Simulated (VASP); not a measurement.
# CoO (Fm-3m) in VASP: a series of runs

The runs below take CoO through single point, with PBE.

Everything below comes from runs of VASP 6.6.1. Logs are shortened: lines on timing, memory, paths and dates and some standing lists are left out, and cuts for length are marked.

### 1 The cell of the first run

It takes space group Fm-3m (No. 225, cubic). The conventional cell has a = 4.156 Å, b = 4.156 Å, c = 4.156 Å, α = 90.00°, β = 90.00°, γ = 90.00°. Within 2.8 Å of Co (site symmetry m-3m) lie 6 O at 2.08 Å. O (site symmetry m-3m) has 6 Co at 2.08 Å within 2.8 Å.

### 2 Single point, PBE (volume scaled by 1.040)

The input, INCAR:

```
ALGO = Normal
EDIFF = 1E-6
ENCUT = 520
GGA = PE
ISIF = 2
ISMEAR = 0
LASPH = T
LCHARG = F
LREAL = F
LWAVE = F
NBANDS = 14
NELM = 80
PREC = Accurate
SIGMA = 0.05
```

The input, KPOINTS:

```
k-points
0
Gamma
  14 14 14
```

The input, POSCAR:

```
CoO
1.0
    0.0000000000      2.0778836380      2.0778836380
    2.0778836380      0.0000000000      2.0778836380
    2.0778836380      2.0778836380      0.0000000000
Co O
1 1
Direct
    0.0000000000      0.0000000000      0.0000000000
    0.5000000000      0.5000000000      0.5000000000
```

Potentials or basis: VASP PAW PBE potentials, release 64 (Co, O).

Started as:

```sh
> cat potpaw_PBE.64/Co/POTCAR potpaw_PBE.64/O/POTCAR > POTCAR
> mpirun -np 1 vasp_std > vasp.out
```

OUTCAR:

```text
EDIFF = 1E-6
   ENCUT = 520
   GGA = PE
   ISIF = 2
   ISMEAR = 0
   LASPH = T
   LREAL = F
   NELM = 80
   PREC = Accurate

 ion  position               nearest neighbor table
   1  0.000  0.000  0.000-   2 2.08   2 2.08   2 2.08   2 2.08   2 2.08   2 2.08
   2  0.500  0.500  0.500-   1 2.08   1 2.08   1 2.08   1 2.08   1 2.08   1 2.08

  LATTYP: Found a face centered cubic cell.
 ALAT       =     4.1557672760

  Lattice vectors:

 A1 = (   0.0000000000,   2.0778836380,   2.0778836380)
 A2 = (   2.0778836380,   0.0000000000,   2.0778836380)
 A3 = (   2.0778836380,   2.0778836380,   0.0000000000)

Analysis of symmetry for initial positions (statically):
=====================================================================
 Subroutine PRICEL returns:
 Original cell was already a primitive cell.

 Routine SETGRP: Setting up the symmetry group for a
 face centered cubic supercell.

 Subroutine GETGRP returns: Found 48 space group operations
[... 9 lines left out ...]

 Routine SETGRP: Setting up the symmetry group for a
 face centered cubic supercell.

 Subroutine GETGRP returns: Found 48 space group operations
[... 11 lines left out ...]
                                     Primitive cell

  volume of cell :      17.9429

  direct lattice vectors                    reciprocal lattice vectors
     0.000000000  2.077883638  2.077883638    -0.240629451  0.240629451  0.240629451
     2.077883638  0.000000000  2.077883638     0.240629451 -0.240629451  0.240629451
     2.077883638  2.077883638  0.000000000     0.240629451  0.240629451 -0.240629451

  length of vectors
     2.938571222  2.938571222  2.938571222     0.416782436  0.416782436  0.416782436

  position of ions in fractional coordinates (direct lattice)
     0.000000000  0.000000000  0.000000000
     0.500000000  0.500000000  0.500000000

  ion indices of the primitive-cell ions
   primitive index   ion index
                 1           1
                 2           2

----------------------------------------------------------------------------------------

 KPOINTS: k-points

Automatic generation of k-mesh.
 Grid dimensions read from file:
 generate k-points for:   14   14   14

 Generating k-lattice:

  Cartesian coordinates                     Fractional coordinates (reciprocal lattice)
    -0.017187818  0.017187818  0.017187818     0.071428571  0.000000000  0.000000000
     0.017187818 -0.017187818  0.017187818     0.000000000  0.071428571  0.000000000
     0.017187818  0.017187818 -0.017187818     0.000000000  0.000000000  0.071428571

  Length of vectors
     0.029770174  0.029770174  0.029770174

  Shift w.r.t. Gamma in fractional coordinates (k-lattice)
     0.000000000  0.000000000  0.000000000

 Subroutine IBZKPT returns following result:
 ===========================================

 Found    104 irreducible k-points:

 Following reciprocal coordinates:
            Coordinates               Weight
  0.000000  0.000000  0.000000      1.000000
  0.071429  0.000000  0.000000      8.000000
  0.142857  0.000000  0.000000      8.000000
  0.214286  0.000000  0.000000      8.000000
  0.285714  0.000000  0.000000      8.000000
  0.357143  0.000000  0.000000      8.000000
[... 16 lines left out ...]
  0.214286  0.142857  0.000000     24.000000
  0.285714  0.142857  0.000000     24.000000
 [... further k-points ...]
   k-points           NKPTS =    104   k-points in BZ     NKDIM =    104   number of bands    NBANDS=     14
   number of dos      NEDOS =    301   number of ions     NIONS =      2
   total plane-waves  NPLWV =  13824
   dimension x,y,z NGX =    24 NGY =   24 NGZ =   24
   dimension x,y,z NGXF=    48 NGYF=   48 NGZF=   48
   ions per type =               1   1
   NGX,Y,Z   is equivalent  to a cutoff of  13.58, 13.58, 13.58 a.u.
   NGXF,Y,Z  is equivalent  to a cutoff of  27.16, 27.16, 27.16 a.u.
 SYSTEM =  unknown system
   PREC   = accura    normal or accurate (medium, high low for compatibility)
   ISTART =      0    job   : 0-new  1-cont  2-samecut
   ICHARG =      2    charge: 1-file 2-atom 10-const
   ISPIN  =      1    spin polarized calculation?
   LNONCOLLINEAR =      F non collinear calculations
   LSORBIT =      F    spin-orbit coupling
   LASPH  =      T    aspherical Exc in radial PAW
   ENCUT  =  520.0 eV  38.22 Ry    6.18 a.u.   5.46  5.46  5.46*2*pi/ulx,y,z
   NELM   =     80;   NELMIN=  2; NELMDL= -5     # of ELM steps
   EDIFF  = 0.1E-05   stopping-criterion for ELM
   LREAL  =      F    real-space projection
   EDIFFG = 0.1E-04   stopping-criterion for IOM
   NSW    =      0    number of steps for IOM
   IBRION =     -1    ionic relax: 0-MD 1-quasi-New 2-CG
   NFREE  =      0    steps in history (QN), initial steepest desc. (CG)
   ISIF   =      2    stress and relaxation
   ISYM   =      2    0-nonsym 1-usesym 2-fastsym
   POTIM  = 0.5000    time-step for ionic-motion
   TEBEG  =    0.0;   TEEND  =   0.0 temperature during run
   PSTRESS=    0.0 pullay stress
   NELECT =      15.0000    total number of electrons
   NUPDOWN=      -1.0000    fix difference up-down
   EMIN   =  10.00;   EMAX   =-10.00  energy-range for DOS
   EFERMI =   0.00;   METHOD = LEGACY
   ISMEAR =     0;   SIGMA  =   0.05  broadening in eV -4-tet -1-fermi 0-gaus
   EFERMI_NEDOS =   21; number of points for ismear=-14 and -15
   IALGO  =     38    algorithm
   IMIX   =      4    mixing-type and parameters
     AMIX     =   0.40;   BMIX     =  1.00
     AMIX_MAG =   1.60;   BMIX_MAG =  1.00
  volume/ion in A,a.u.               =       8.97        60.54
  Fermi-wavevector in a.u.,A,eV,Ry     =   1.542200  2.914335 32.359835  2.378381
  Thomas-Fermi vector in A             =   2.648038
   LORBIT       =      0    0 simple, 1 ext, 2 COOP (PROOUT), +10 PAW based schemes
   GGA     = PE    functional components
   LHFCALC =     F    Hartree Fock is set to
   AEXX    =    0.0000 exact exchange contribution
   IVDW    =     0    specifies the selected vdW correction
   LEPSILON=     F    determine dielectric tensor
   LRPA    =     F    only Hartree local field effects (RPA)
 non-spin polarized calculation
 Gauss-broadening in eV      SIGMA  =   0.05
  energy-cutoff  :      520.00
  volume of cell :       17.94
 maximum number of plane-waves:       531
 NGX is ok and might be reduce to    24
   NGX = 11   NGY = 11   NGZ = 11

 number of electron      14.9999998 magnetization

 Free energy of the ion-electron system (eV)
  ---------------------------------------------------
  ext. energy  EPLUGINS =         0.00000000
  ---------------------------------------------------
  free energy    TOTEN  =       -12.70132018 eV

  energy without entropy =      -12.69850732  energy(sigma->0) =      -12.69991375

 E-fermi :   8.8363     XC(G=0): -12.8510

 val. band max:        8.8340466841   @ k =  -0.2857   0.2857   0.0000
 cond. band min:       8.8562818130   @ k =  -0.2857   0.3571   0.0714
 fundamental gap:      0.0222351289
 Fermi energy:         8.8362758095

 k-point     1 :       0.0000    0.0000    0.0000
  band No.  band energies     occupation
      1     -12.1925      2.00000
      2       5.1806      2.00000
      3       5.1806      2.00000
      4       5.1806      2.00000
      5       7.2433      2.00000
      6       7.2433      2.00000
      7       7.2433      2.00000
      8       7.6719      2.00000
      9       7.6720      2.00000
     10      10.5224      0.00000
     11      26.0926      0.00000
     12      28.0617      0.00000
     13      28.0618      0.00000
     14      28.0618      0.00000

 k-point     2 :       0.0714    0.0000    0.0000
  band No.  band energies     occupation
      1     -12.1340      2.00000
      2       4.7630      2.00000
      3       4.9677      2.00000
      4       4.9677      2.00000
      5       7.3055      2.00000
      6       7.3055      2.00000
      7       7.3473      2.00000
      8       7.8965      2.00000
      9       7.8966      2.00000
     10      10.8635      0.00000
     11      25.1772      0.00000
     12      27.9162      0.00000
     13      27.9162      0.00000
     14      28.5443      0.00000

 k-point     3 :       0.1429    0.0000    0.0000
  band No.  band energies     occupation
      1     -11.9666      2.00000
      2       3.8348      2.00000
      3       4.5059      2.00000
      4       4.5059      2.00000
      5       7.4462      2.00000
      6       7.4462      2.00000
      7       7.5327      2.00000
      8       8.4279      2.00000
      9       8.4280      2.00000
     10      11.6876      0.00000
     11      23.5766      0.00000
     12      27.3126      0.00000
     13      27.3126      0.00000
     14      29.0901      0.00000
[... 324 lines left out ...]
 k-point    23 :       0.2143    0.1429    0.0000
  band No.  band energies     occupation
      1     -11.7254      2.00000
      2       2.7201      2.00000
      3       4.3308      2.00000
      4       4.4172      2.00000
      5       6.9981      2.00000
      6       7.8257      2.00000
      7       8.0308      2.00000
      8       8.1956      2.00000
      9       8.8884      0.14016
     10      13.0648      0.00000
     11      22.9761      0.00000
     12      25.0887      0.00000
     13      26.0958      0.00000
     14      27.0361      0.00000

 k-point    24 :       0.2857    0.1429    0.0000
  band No.  band energies     occupation
      1     -11.4830      2.00000
      2       2.0810      2.00000
      3       3.7791      2.00000
      4       4.0250      2.00000
      5       7.1438      2.00000
      6       7.9953      2.00000
      7       8.2014      2.00000
      8       8.6559      2.00000
      9       9.3551      0.00000
     10      13.9226      0.00000
     11      21.6066      0.00000
     12      23.8145      0.00000
     13      25.4612      0.00000
     14      27.8333      0.00000

 [... further k-points ...]

------------------------ aborting loop because EDIFF is reached ----------------------------------------

  FORCE on cell =-STRESS in cart. coord.  units (eV):
  Direction    XX          YY          ZZ          XY          YZ          ZX
  --------------------------------------------------------------------------------------
  -------------------------------------------------------------------------------------
  Total       -0.8896151     -0.8896151     -0.8896151     -0.0000000     -0.0000000     -0.0000000
  in kB      -79.4363110    -79.4363110    -79.4363110     -0.0000000     -0.0000000     -0.0000000
  external PRESSURE =     -79.4363110 kB  Pullay stress =       0.0000000 kB

 VOLUME and BASIS-vectors are now :
 -----------------------------------------------------------------------------
  energy-cutoff  :      520.00
  volume of cell :       17.94
      direct lattice vectors                 reciprocal lattice vectors
     0.000000000  2.077883638  2.077883638    -0.240629451  0.240629451  0.240629451
     2.077883638  0.000000000  2.077883638     0.240629451 -0.240629451  0.240629451
     2.077883638  2.077883638  0.000000000     0.240629451  0.240629451 -0.240629451

 POSITION                                       TOTAL-FORCE (eV/Angst)
 -----------------------------------------------------------------------------------
      0.00000      0.00000      0.00000        -0.000000     -0.000000     -0.000000
      2.07788      2.07788      2.07788         0.000000      0.000000      0.000000
 -----------------------------------------------------------------------------------
    total drift:                                0.000000     -0.000000     -0.000000

  FREE ENERGIE OF THE ION-ELECTRON SYSTEM (eV)
  ---------------------------------------------------
  free  energy   TOTEN  =       -12.7013201809 eV

  energy  without entropy=      -12.6985073205  energy(sigma->0) =      -12.69991375
```

It took 13 s on 1 thread of Intel Xeon Platinum 8488C (Sapphire Rapids), shared host; peak memory 0.16 GiB.

Results:

```yaml
Free_energy: -12.7013 eV
Pressure: -7.9 GPa
```

Levels at points of the mesh, in eV from the Fermi level:
```csv
k point,band 6,band 7,band 8,band 9,band 10,band 11
"(0.00, 0.00, 0.00)",-1.59,-1.59,-1.16,-1.16,1.69,17.26
"(0.50, 0.00, 0.00)",-0.58,-0.26,1.71,1.71,5.49,10.31
"(0.50, 0.50, 0.00)",-0.69,-0.25,-0.25,-0.10,7.01,10.36
```

Caveat: the cell differs from its parent crystal (volume scaled by 1.040); an odd number of electrons without spin polarisation forces a metal; a magnetic or distorted state may lie lower; the run has no spin polarisation; semilocal functionals often make such compounds metallic where correlation or magnetic order opens a gap, which also shifts bond lengths.

### 3 Single point, PBE

This run uses another cell than the first one, of 9.68 Å³/atom, 1.079 times its volume.

The input, INCAR:

```
PREC = Accurate
ENCUT = 520
EDIFF = 1E-7
ISMEAR = 0
SIGMA = 0.05
LREAL = F
LASPH = T
NELM = 60
ALGO = Normal
ISIF = 2
LWAVE = F
LCHARG = F
GGA = PE
NBANDS = 14
```

The input, KPOINTS:

```
Automatic mesh
0
Gamma
  14 14 14
```

The input, POSCAR:

```
CoO
1.0
    0.0000000000      2.1315000000      2.1315000000
    2.1315000000      0.0000000000      2.1315000000
    2.1315000000      2.1315000000      0.0000000000
Co O
1 1
Direct
    0.0000000000      0.0000000000      0.0000000000
    0.5000000000      0.5000000000      0.5000000000
```

Potentials or basis: VASP PAW PBE potentials, release 64 (Co, O).

Started as:

```sh
> cat potpaw_PBE.64/Co/POTCAR potpaw_PBE.64/O/POTCAR > POTCAR
> mpirun -np 1 vasp_std > vasp.out
```

OUTCAR:

```text
PREC = Accurate
   ENCUT = 520
   EDIFF = 1E-7
   ISMEAR = 0
   LREAL = F
   LASPH = T
   NELM = 60
   ISIF = 2
   GGA = PE

 ion  position               nearest neighbor table
   1  0.000  0.000  0.000-   2 2.13   2 2.13   2 2.13   2 2.13   2 2.13   2 2.13
   2  0.500  0.500  0.500-   1 2.13   1 2.13   1 2.13   1 2.13   1 2.13   1 2.13

  LATTYP: Found a face centered cubic cell.
 ALAT       =     4.2630000000

  Lattice vectors:

 A1 = (   0.0000000000,   2.1315000000,   2.1315000000)
 A2 = (   2.1315000000,   0.0000000000,   2.1315000000)
 A3 = (   2.1315000000,   2.1315000000,   0.0000000000)

Analysis of symmetry for initial positions (statically):
=====================================================================
 Subroutine PRICEL returns:
 Original cell was already a primitive cell.

 Routine SETGRP: Setting up the symmetry group for a
 face centered cubic supercell.

 Subroutine GETGRP returns: Found 48 space group operations
[... 9 lines left out ...]

 Routine SETGRP: Setting up the symmetry group for a
 face centered cubic supercell.

 Subroutine GETGRP returns: Found 48 space group operations
[... 164 lines left out ...]
      5       6.3297      2.00000
      6       6.3297      2.00000
      7       6.3297      2.00000
      8       6.6971      2.00000
      9       6.6972      2.00000
     10       9.0042      0.00000
     11      24.7452      0.00000
     12      26.3362      0.00000
     13      26.3362      0.00000
     14      26.3362      0.00000
[... 377 lines left out ...]
      1     -12.0015      2.00000
      2       1.5073      2.00000
      3       3.1190      2.00000
      4       3.3410      2.00000
      5       6.2441      2.00000
      6       6.9818      2.00000
      7       7.1570      2.00000
      8       7.5650      1.99934
      9       8.1486      0.00000
     10      12.3519      0.00000
     11      20.0655      0.00000
     12      22.0620      0.00000
     13      23.6744      0.00000
     14      25.9626      0.00000

 [... further k-points ...]

------------------------ aborting loop because EDIFF is reached ----------------------------------------

  FORCE on cell =-STRESS in cart. coord.  units (eV):
  Direction    XX          YY          ZZ          XY          YZ          ZX
  --------------------------------------------------------------------------------------
  -------------------------------------------------------------------------------------
  Total       -2.4214278     -2.4214278     -2.4214278      0.0000000      0.0000000     -0.0000000
  in kB     -200.3069880   -200.3069880   -200.3069880      0.0000000      0.0000000     -0.0000000
  external PRESSURE =    -200.3069880 kB  Pullay stress =       0.0000000 kB

 VOLUME and BASIS-vectors are now :
 -----------------------------------------------------------------------------
  energy-cutoff  :      520.00
  volume of cell :       19.37
      direct lattice vectors                 reciprocal lattice vectors
     0.000000000  2.131500000  2.131500000    -0.234576589  0.234576589  0.234576589
     2.131500000  0.000000000  2.131500000     0.234576589 -0.234576589  0.234576589
     2.131500000  2.131500000  0.000000000     0.234576589  0.234576589 -0.234576589

 POSITION                                       TOTAL-FORCE (eV/Angst)
 -----------------------------------------------------------------------------------
      0.00000      0.00000      0.00000         0.000000      0.000000      0.000000
      2.13150      2.13150      2.13150        -0.000000     -0.000000     -0.000000
 -----------------------------------------------------------------------------------
    total drift:                                0.000000     -0.000000     -0.000000

  FREE ENERGIE OF THE ION-ELECTRON SYSTEM (eV)
  ---------------------------------------------------
  free  energy   TOTEN  =       -12.5739226801 eV

  energy  without entropy=      -12.5703262234  energy(sigma->0) =      -12.57212445
```

Wall time 15 s (1 thread of Intel Xeon Platinum 8488C (Sapphire Rapids), shared host); peak memory 0.16 GiB.

What came out:

```yaml
Free_energy: -12.5739 eV
Pressure: -20.0 GPa
```

Caveat: an odd number of electrons without spin polarisation forces a metal; a magnetic or distorted state may lie lower; the run has no spin polarisation; semilocal functionals often make such compounds metallic where correlation or magnetic order opens a gap, which also shifts bond lengths.
